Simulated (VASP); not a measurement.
A run of VASP 6.6.1 is set up as follows.

POSCAR

```
CO
1.0
    7.7417530000      0.0000000000      0.0000000000
    0.0000000000      7.7417530000      0.0000000000
    0.0000000000      0.0000000000      7.7417530000
O C
8 8
Direct
    0.8879384294      0.2916006233      0.6230759364
    0.4583070527      0.1737461787      0.1442954845
    0.7349369064      0.7658601353      0.7418087351
    0.1817417838      0.8412694128      1.0380207170
    0.4492522559      0.4298251313      0.6364837525
    0.3724866965      0.0276294012      0.5200372577
    0.9065905358      0.2923498076      0.0519649749
    0.7993796754      0.8364384656      0.2921818870
    0.8970836450      0.3784285032      0.5093936735
    0.3763230369      0.1836276616      0.0261439496
    0.6820935775      0.8863238081      0.8076982048
    0.0970968720      0.8735618406      0.9241576165
    0.3956339088      0.5523813534      0.6910450385
    0.2409919304      0.0787806069      0.4763520613
    0.8541476330      0.4230695554      0.0152678599
    0.6755705071      0.7635996653      0.3235313759
```

Contents of INCAR.step1:

```
ALGO     = Normal         # electronic algorithm
EDIFF    = 1E-4           # SCF threshold, eV
ENCUT    = 520            # plane-wave cutoff, eV
GGA      = PE             # functional
ISMEAR   = -1             # smearing method
LASPH    = True           # aspherical terms in the spheres
LCHARG   = False          # write CHGCAR
LREAL    = Auto         
LWAVE    = True           # write WAVECAR
NBANDS   = 54             # bands
NELM     = 100            # most SCF steps
PREC     = Accurate       # precision mode
SIGMA    = 0.05           # smearing width, eV
```

The input INCAR.step2:

```
ALGO     = Normal         # electronic algorithm
EDIFF    = 1E-6           # SCF threshold, eV
ENCUT    = 520            # plane-wave cutoff, eV
ISIF     = 2              # what is computed and relaxed
ISMEAR   = -1             # smearing method
ISTART   = 1            
IVDW     = 12             # dispersion correction
LASPH    = True           # aspherical terms in the spheres
LCHARG   = True           # write CHGCAR
LELF     = True           # ELF
LMIXTAU  = True         
LREAL    = Auto         
LVHAR    = True         
LWAVE    = False          # write WAVECAR
METAGGA  = R2SCAN         # meta-GGA
NBANDS   = 54             # bands
NELM     = 100            # most SCF steps
PREC     = Accurate       # precision mode
SIGMA    = 0.05           # smearing width, eV
VDW_A1   = 0.49484001   
VDW_A2   = 5.73083694   
VDW_S6   = 1.0          
VDW_S8   = 0.78981345
```

File KPOINTS:

```
k-points
0
Gamma
  1 1 1
```

Potentials or basis: VASP PAW PBE potentials, release 64 (O, C).

Run with:

```console
$ cat potpaw_PBE.64/O/POTCAR potpaw_PBE.64/C/POTCAR > POTCAR
$ cp INCAR.step1 INCAR
$ mpirun -np 1 vasp_gam > vasp.out
$ cp INCAR.step2 INCAR
$ mpirun -np 1 vasp_gam > vasp.out
```

Predict the dispersion energy per atom.

-0.024 eV.

Estimate the pressure.

0.9 GPa.

Estimate the largest force.

3.309 eV/Å.

Stress tensor (GPa, compression positive):
```
 0.02 -0.22  0.46
-0.22  0.95 -0.56
 0.46 -0.56  1.61
```

Caveat: the k points lie up to 0.81 Å⁻¹ apart; the atoms stand as in a frame of molecular dynamics; the PAW data sets were made with another functional, which shifts forces and pressure a little.

The r2SCAN+D3(BJ) single point behind this (16 atoms in its input) took 5.8 min of wall time on one MPI rank of AMD EPYC 7R13. The host was shared with other jobs, which can slow a run.
